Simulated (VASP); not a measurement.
# Al3Ru (Im-3m) in VASP: a series of runs

Al3Ru is run at these levels: PBE; tasks: single point.

Everything below comes from runs of VASP 6.6.1. Logs are shortened: lines on timing, memory, paths and dates and some standing lists are left out, and cuts for length are marked.

## Step 1: The cell of the first run

The structure is cubic, space group Im-3m (No. 229). The conventional cell has a = 4.968 Å, b = 4.968 Å, c = 4.968 Å, α = 90.00°, β = 90.00°, γ = 90.00°. Al (site symmetry 4/mmm) has 4 Al at 2.48 Å and 2 Ru at 2.48 Å within 3.3 Å. Ru (site symmetry m-3m) has 6 Al at 2.48 Å within 3.3 Å.

The cell was generated, and may not be a known phase.

## Step 2: Single point, PBE

Contents of INCAR:

```
ALGO = Normal ; EDIFF = 1E-7
ENCUT = 520 ; GGA = PE
ISIF = 2 ; ISMEAR = 0
LASPH = T ; LCHARG = F
LREAL = F ; LWAVE = F
NBANDS = 20 ; NELM = 60
PREC = Accurate ; SIGMA = 0.1
```

Contents of KPOINTS:

```
k-points
0
Gamma
  6 6 6
```

Contents of POSCAR:

```
Al3Ru
1.0
   -2.4838763700      2.4838763700      2.4838763700
    2.4838763700     -2.4838763700      2.4838763700
    2.4838763700      2.4838763700     -2.4838763700
Al Ru
3 1
Direct
    0.0000000000      0.5000000000      0.5000000000
    0.5000000000      0.0000000000      0.5000000000
    0.5000000000      0.5000000000      0.0000000000
    0.0000000000      0.0000000000      0.0000000000
```

Potentials or basis: VASP PAW PBE potentials, release 64 (Al, Ru_pv).

Launch:

```bash
cat potpaw_PBE.64/Al/POTCAR potpaw_PBE.64/Ru_pv/POTCAR > POTCAR
mpirun -np 1 vasp_std > vasp.out
```

OUTCAR:

```text
EDIFF = 1E-7
   ENCUT = 520
   GGA = PE
   ISIF = 2
   ISMEAR = 0
   LASPH = T
   LREAL = F
   NELM = 60
   PREC = Accurate

 ion  position               nearest neighbor table
   1  0.000  0.500  0.500-   2 2.48   3 2.48   4 2.48   4 2.48   3 2.48   2 2.48
   2  0.500  0.000  0.500-   1 2.48   3 2.48   4 2.48   3 2.48   4 2.48   1 2.48
   3  0.500  0.500  0.000-   1 2.48   2 2.48   4 2.48   2 2.48   1 2.48   4 2.48
   4  0.000  0.000  0.000-   1 2.48   2 2.48   3 2.48   1 2.48   2 2.48   3 2.48

  LATTYP: Found a body centered cubic cell.
 ALAT       =     4.9677527400

  Lattice vectors:

 A1 = (  -2.4838763700,   2.4838763700,   2.4838763700)
 A2 = (   2.4838763700,  -2.4838763700,   2.4838763700)
 A3 = (   2.4838763700,   2.4838763700,  -2.4838763700)

Analysis of symmetry for initial positions (statically):
=====================================================================
 Subroutine PRICEL returns:
 Original cell was already a primitive cell.

 Routine SETGRP: Setting up the symmetry group for a
 body centered cubic supercell.

 Subroutine GETGRP returns: Found 48 space group operations
 (whereof 48 operations were pure point group operations)
 out of a pool of 48 trial point group operations.

The static configuration has the point symmetry O_h .

Analysis of symmetry for dynamics (positions and initial velocities):
=====================================================================
 Subroutine PRICEL returns:
 Original cell was already a primitive cell.

 Routine SETGRP: Setting up the symmetry group for a
 body centered cubic supercell.

 Subroutine GETGRP returns: Found 48 space group operations
 (whereof 48 operations were pure point group operations)
 out of a pool of 48 trial point group operations.

The dynamic configuration has the point symmetry O_h .

 Subroutine INISYM returns: Found 48 space group operations
 (whereof 48 operations are pure point group operations),
 and found     1 'primitive' translations

----------------------------------------------------------------------------------------

                                     Primitive cell

  volume of cell :      61.2985

  direct lattice vectors                    reciprocal lattice vectors
    -2.483876370  2.483876370  2.483876370     0.000000000  0.201298263  0.201298263
     2.483876370 -2.483876370  2.483876370     0.201298263  0.000000000  0.201298263
     2.483876370  2.483876370 -2.483876370     0.201298263  0.201298263  0.000000000

  length of vectors
     4.302200073  4.302200073  4.302200073     0.284678734  0.284678734  0.284678734

  position of ions in fractional coordinates (direct lattice)
     0.000000000  0.500000000  0.500000000
     0.500000000  0.000000000  0.500000000
     0.500000000  0.500000000  0.000000000
     0.000000000  0.000000000  0.000000000

  ion indices of the primitive-cell ions
   primitive index   ion index
                 1           1
                 2           2
                 3           3
                 4           4

----------------------------------------------------------------------------------------

 KPOINTS: k-points

Automatic generation of k-mesh.
 Grid dimensions read from file:
 generate k-points for:    6    6    6

 Generating k-lattice:

  Cartesian coordinates                     Fractional coordinates (reciprocal lattice)
     0.000000000  0.033549711  0.033549711     0.166666667  0.000000000  0.000000000
     0.033549711  0.000000000  0.033549711     0.000000000  0.166666667  0.000000000
     0.033549711  0.033549711  0.000000000     0.000000000  0.000000000  0.166666667

  Length of vectors
     0.047446456  0.047446456  0.047446456

  Shift w.r.t. Gamma in fractional coordinates (k-lattice)
     0.000000000  0.000000000  0.000000000

 Subroutine IBZKPT returns following result:
 ===========================================

 Found     16 irreducible k-points:

 Following reciprocal coordinates:
            Coordinates               Weight
  0.000000  0.000000  0.000000      1.000000
  0.166667  0.000000  0.000000     12.000000
  0.333333  0.000000  0.000000     12.000000
  0.500000  0.000000  0.000000      6.000000
  0.166667  0.166667  0.000000     24.000000
  0.333333  0.166667 -0.000000     48.000000
[... 8 lines left out ...]
  0.500000  0.500000  0.333333     12.000000
  0.500000  0.500000  0.500000      1.000000
   k-points           NKPTS =     16   k-points in BZ     NKDIM =     16   number of bands    NBANDS=     20
   number of dos      NEDOS =    301   number of ions     NIONS =      4
   total plane-waves  NPLWV =  32768
   dimension x,y,z NGX =    32 NGY =   32 NGZ =   32
   dimension x,y,z NGXF=    64 NGYF=   64 NGZF=   64
   ions per type =               3   1
   NGX,Y,Z   is equivalent  to a cutoff of  12.37, 12.37, 12.37 a.u.
   NGXF,Y,Z  is equivalent  to a cutoff of  24.73, 24.73, 24.73 a.u.
 SYSTEM =  unknown system
   PREC   = accura    normal or accurate (medium, high low for compatibility)
   ISTART =      0    job   : 0-new  1-cont  2-samecut
   ICHARG =      2    charge: 1-file 2-atom 10-const
   ISPIN  =      1    spin polarized calculation?
   LNONCOLLINEAR =      F non collinear calculations
   LSORBIT =      F    spin-orbit coupling
   LASPH  =      T    aspherical Exc in radial PAW
   ENCUT  =  520.0 eV  38.22 Ry    6.18 a.u.   8.00  8.00  8.00*2*pi/ulx,y,z
   NELM   =     60;   NELMIN=  2; NELMDL= -5     # of ELM steps
   EDIFF  = 0.1E-06   stopping-criterion for ELM
   LREAL  =      F    real-space projection
   EDIFFG = 0.1E-05   stopping-criterion for IOM
   NSW    =      0    number of steps for IOM
   IBRION =     -1    ionic relax: 0-MD 1-quasi-New 2-CG
   NFREE  =      0    steps in history (QN), initial steepest desc. (CG)
   ISIF   =      2    stress and relaxation
   ISYM   =      2    0-nonsym 1-usesym 2-fastsym
   POTIM  = 0.5000    time-step for ionic-motion
   TEBEG  =    0.0;   TEEND  =   0.0 temperature during run
   PSTRESS=    0.0 pullay stress
   NELECT =      23.0000    total number of electrons
   NUPDOWN=      -1.0000    fix difference up-down
   EMIN   =  10.00;   EMAX   =-10.00  energy-range for DOS
   EFERMI =   0.00;   METHOD = LEGACY
   ISMEAR =     0;   SIGMA  =   0.10  broadening in eV -4-tet -1-fermi 0-gaus
   EFERMI_NEDOS =   21; number of points for ismear=-14 and -15
   IALGO  =     38    algorithm
   IMIX   =      4    mixing-type and parameters
     AMIX     =   0.40;   BMIX     =  1.00
     AMIX_MAG =   1.60;   BMIX_MAG =  1.00
  volume/ion in A,a.u.               =      15.32       103.42
  Fermi-wavevector in a.u.,A,eV,Ry     =   1.180776  2.231343 18.969673  1.394232
  Thomas-Fermi vector in A             =   2.317062
   LORBIT       =      0    0 simple, 1 ext, 2 COOP (PROOUT), +10 PAW based schemes
   GGA     = PE    functional components
   LHFCALC =     F    Hartree Fock is set to
   AEXX    =    0.0000 exact exchange contribution
   IVDW    =     0    specifies the selected vdW correction
   LEPSILON=     F    determine dielectric tensor
   LRPA    =     F    only Hartree local field effects (RPA)
 non-spin polarized calculation
 Gauss-broadening in eV      SIGMA  =   0.10
  energy-cutoff  :      520.00
  volume of cell :       61.30
 maximum number of plane-waves:      1686
   NGX = 15   NGY = 15   NGZ = 15

 number of electron      23.0000003 magnetization

 Free energy of the ion-electron system (eV)
  ---------------------------------------------------
  ext. energy  EPLUGINS =         0.00000000
  ---------------------------------------------------
  free energy    TOTEN  =       -18.17442689 eV

  energy without entropy =      -18.16316770  energy(sigma->0) =      -18.16879729

 E-fermi :   8.7496     XC(G=0): -11.1049

 val. band max:        8.6784631434   @ k =   0.1667   0.0000   0.0000
 cond. band min:       8.7883919336   @ k =  -0.1667   0.1667   0.1667
 fundamental gap:      0.1099287902
 Fermi energy:         8.7496222859

 k-point     1 :       0.0000    0.0000    0.0000
  band No.  band energies     occupation
      1     -33.0279      2.00000
      2     -33.0279      2.00000
      3     -33.0279      2.00000
      4      -1.6036      2.00000
      5       5.9885      2.00000
      6       5.9885      2.00000
[... 12 lines left out ...]
     19      14.9024      0.00000
     20      14.9024      0.00000

 k-point     2 :       0.1667    0.0000    0.0000
  band No.  band energies     occupation
      1     -33.0292      2.00000
      2     -33.0283      2.00000
      3     -33.0282      2.00000
      4      -1.2585      2.00000
      5       4.9612      2.00000
      6       5.8038      2.00000
[... 12 lines left out ...]
     19      15.1959      0.00000
     20      15.6165      0.00000

 k-point     3 :       0.3333    0.0000    0.0000
  band No.  band energies     occupation
      1     -33.0317      2.00000
      2     -33.0290      2.00000
      3     -33.0288      2.00000
      4      -0.2583      2.00000
      5       3.1456      2.00000
      6       5.1179      2.00000
[... 12 lines left out ...]
     19      16.3615      0.00000
     20      17.2422      0.00000

 k-point     4 :       0.5000    0.0000    0.0000
  band No.  band energies     occupation
      1     -33.0329      2.00000
      2     -33.0294      2.00000
      3     -33.0291      2.00000
      4       1.1448      2.00000
      5       1.4416      2.00000
      6       4.8703      2.00000
[... 12 lines left out ...]
     19      17.8856      0.00000
     20      18.2105      0.00000

 k-point     5 :       0.1667    0.1667    0.0000
  band No.  band energies     occupation
      1     -33.0308      2.00000
      2     -33.0290      2.00000
      3     -33.0287      2.00000
      4      -0.5858      2.00000
      5       3.9343      2.00000
      6       4.6896      2.00000
[... 12 lines left out ...]
     19      16.1718      0.00000
     20      17.5838      0.00000

 k-point     6 :       0.3333    0.1667   -0.0000
  band No.  band energies     occupation
      1     -33.0323      2.00000
      2     -33.0299      2.00000
      3     -33.0292      2.00000
      4       0.6762      2.00000
      5       2.3743      2.00000
      6       4.0659      2.00000
[... 12 lines left out ...]
     19      17.4736      0.00000
     20      18.2098      0.00000

 k-point     7 :       0.3333    0.3333    0.0000
  band No.  band energies     occupation
      1     -33.0315      2.00000
      2     -33.0315      2.00000
      3     -33.0294      2.00000
      4       1.8726      2.00000
      5       1.8726      2.00000
      6       2.8838      2.00000
[... 12 lines left out ...]
     19      17.1857      0.00000
     20      18.4972      0.00000
[... 93 lines left out ...]
 k-point    12 :       0.5000    0.5000    0.1667
  band No.  band energies     occupation
      1     -33.0324      2.00000
      2     -33.0298      2.00000
      3     -33.0295      2.00000
      4       1.3497      2.00000
      5       1.7213      2.00000
      6       4.6866      2.00000
[... 12 lines left out ...]
     19      17.3557      0.00000
     20      18.1518      0.00000

 k-point    13 :      -0.3333    0.5000    0.1667
  band No.  band energies     occupation
      1     -33.0318      2.00000
      2     -33.0306      2.00000
      3     -33.0295      2.00000
      4       1.1974      2.00000
      5       2.4326      2.00000
      6       3.6717      2.00000
[... 12 lines left out ...]
     19      17.2687      0.00000
     20      18.1613      0.00000

 k-point    14 :      -0.3333    0.3333    0.3333
  band No.  band energies     occupation
      1     -33.0313      2.00000
      2     -33.0301      2.00000
      3     -33.0301      2.00000
      4       0.9051      2.00000
      5       2.8999      2.00000
      6       4.8058      2.00000
[... 12 lines left out ...]
     19      17.9260      0.00000
     20      18.9994      0.00000

 k-point    15 :       0.5000    0.5000    0.3333
  band No.  band energies     occupation
      1     -33.0314      2.00000
      2     -33.0305      2.00000
      3     -33.0304      2.00000
      4       1.8937      2.00000
      5       2.2304      2.00000
      6       4.1593      2.00000
[... 12 lines left out ...]
     19      17.3922      0.00000
     20      18.3246      0.00000

 k-point    16 :       0.5000    0.5000    0.5000
  band No.  band energies     occupation
      1     -33.0309      2.00000
      2     -33.0309      2.00000
      3     -33.0309      2.00000
      4       2.3172      2.00000
      5       2.3172      2.00000
      6       4.6480      2.00000
[... 12 lines left out ...]
     19      17.4194      0.00000
     20      17.4194      0.00000

------------------------ aborting loop because EDIFF is reached ----------------------------------------

  FORCE on cell =-STRESS in cart. coord.  units (eV):
  Direction    XX          YY          ZZ          XY          YZ          ZX
  --------------------------------------------------------------------------------------
  -------------------------------------------------------------------------------------
  Total        6.6442562      6.6442562      6.6442562      0.0000000     -0.0000000      0.0000000
  in kB      173.6628935    173.6628935    173.6628935      0.0000000     -0.0000000      0.0000000
  external PRESSURE =     173.6628935 kB  Pullay stress =       0.0000000 kB

 VOLUME and BASIS-vectors are now :
 -----------------------------------------------------------------------------
  energy-cutoff  :      520.00
  volume of cell :       61.30
      direct lattice vectors                 reciprocal lattice vectors
    -2.483876370  2.483876370  2.483876370     0.000000000  0.201298263  0.201298263
     2.483876370 -2.483876370  2.483876370     0.201298263  0.000000000  0.201298263
     2.483876370  2.483876370 -2.483876370     0.201298263  0.201298263  0.000000000

 POSITION                                       TOTAL-FORCE (eV/Angst)
 -----------------------------------------------------------------------------------
      2.48388      0.00000      0.00000         0.000000     -0.000000      0.000000
      0.00000      2.48388      0.00000        -0.000000     -0.000000      0.000000
      0.00000      0.00000      2.48388        -0.000000     -0.000000     -0.000000
      0.00000      0.00000      0.00000        -0.000000      0.000000     -0.000000
 -----------------------------------------------------------------------------------
    total drift:                               -0.000000      0.000000      0.000000

  FREE ENERGIE OF THE ION-ELECTRON SYSTEM (eV)
  ---------------------------------------------------
  free  energy   TOTEN  =       -18.1744268878 eV

  energy  without entropy=      -18.1631676957  energy(sigma->0) =      -18.16879729
```

It took 11 s on 1 thread of AMD EPYC 9R45 (Zen 5), shared host; peak memory 0.15 GiB.

Results:

```
Free energy            : -18.1744 eV
Pressure               : 17.4 GPa
Band gap on the k mesh : zero (an odd number of electrons rules out a gap without spin polarisation)
```

Caveat: the cell stands under pressure.

(Continued in part 2 of 2.)

The gap in the log of VASP goes by the Fermi energy; the results here count the filled bands.